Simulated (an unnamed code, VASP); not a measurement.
**Ru: VASP beside the unnamed code**

```xyz
2
Lattice="2.7023 0.0000 0.0000 -1.3512 2.3403 0.0000 0.0000 0.0000 4.2660" Properties=species:S:1:pos:R:3 pbc="T T T"
Ru    0.0000    1.5602    1.0665
Ru    1.3512    0.7801    3.1995
```

Alike in both runs: task single point; functional r2SCAN; k mesh 15 × 15 × 8; occupations gaussian, width 0.1 eV; no spin polarisation.

|  | VASP | unnamed code |
| --- | --- | --- |
| version | VASP 6.6.1 | unnamed code |
| potentials or method | VASP PAW PBE potentials, release 64 (Ru_sv) | scalar-relativistic, plane waves, PAW |
| plane-wave cutoff (eV) | 620 | 500 |
| valence electrons in the cell | 32 | 32 |

VASP gave:

* gap on the k mesh at the Fermi level (eV): none
* pressure (GPa): 0.1
* traceless stress, the component that is largest in VASP (GPa): -0.08

Problem. Which values does the unnamed code return?

Solution. gap on the k mesh at the Fermi level (eV): none; pressure (GPa): 0.0; traceless stress, the component that is largest in VASP (GPa): -0.10.

VASP's potentials were made for PBE, not for r2SCAN. A gap of «none» marks a metal or a gap that the smearing closes. With one functional, cell and mesh, what is left measures potentials, basis and numerics.

Time and hardware:

- unnamed code: 5.4 s of wall time on 2 threads of an Arm Neoverse V2, started by `dft run input.yaml --threads 2 --pin off --max-ram 5120MiB --backend cpu --events-out ev --progress --plain --runs-dir out`.

Each time is that of a single run on a shared host, so it is rough. A time includes anything else that the run computed. The unnamed code was a development build.
